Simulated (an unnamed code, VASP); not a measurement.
## Bi: VASP beside the unnamed code

File INCAR:

```
ALGO = Fast ; EDIFF = 1E-6
ENCUT = 520 ; GGA = PS
ISIF = 2 ; ISMEAR = 0
LASPH = T ; LCHARG = F
LREAL = F ; LWAVE = F
NBANDS = 22 ; NELM = 100
PREC = Accurate ; SIGMA = 0.15
```

KPOINTS

```
k-points
0
Gamma
  12 12 4
```

Contents of POSCAR:

```
Bi
1.0
    4.6751703087      0.0000000000      0.0000000000
   -2.3375851544      4.0488162543      0.0000000000
    0.0000000000      0.0000000000     11.8290000000
Bi
2
Direct
    0.3333333333      0.6666666667      0.2500000000
    0.6666666667      0.3333333333      0.7500000000
```

Input for the unnamed code:

```yaml
crystal:
  lattice:
    - [4.6751703087, 0.0, 0.0]
    - [-2.3375851544, 4.0488162543, 0.0]
    - [0.0, 0.0, 11.829]
  atoms:
    - { symbol: Bi, position: [0.3333333333, 0.6666666667, 0.25] }
    - { symbol: Bi, position: [0.6666666667, 0.3333333333, 0.75] }
basis:
  ecutwfc: 420
kpoints:
  mp_grid: { grid: [12, 12, 4] }
hamiltonian:
  xc: pbesol
scf:
  occupations: { method: gaussian, width: 0.15 }
output:
  forces: true
  stress: true
  eigenvalues: true
```

Change from the starting cell: strain +0.030 along x and y, +0.000 along z, atoms carried along.

Alike in both runs: task single point; functional PBEsol; k mesh 12 × 12 × 4; occupations gaussian, width 0.15 eV; no spin polarisation.

```csv
,VASP,unnamed code
version,VASP 6.6.1,unnamed code
potentials or method,"VASP PAW PBE potentials, release 64 (Bi_d)","scalar-relativistic, plane waves, PAW"
plane-wave cutoff (eV),520,420
valence electrons in the cell,30,30
```

```csv
,VASP,unnamed code,unnamed code less VASP
gap on the k mesh at the Fermi level (eV),none,none,-
pressure (GPa),-3.1,-3.1,+0.01
"traceless stress, the component that is largest in VASP (GPa)",2.71,2.71,0.000
```

VASP's potentials were made for PBE, not for PBEsol. A gap of «none» marks a metal or a gap that the smearing closes.

Spin-orbit coupling is off throughout.
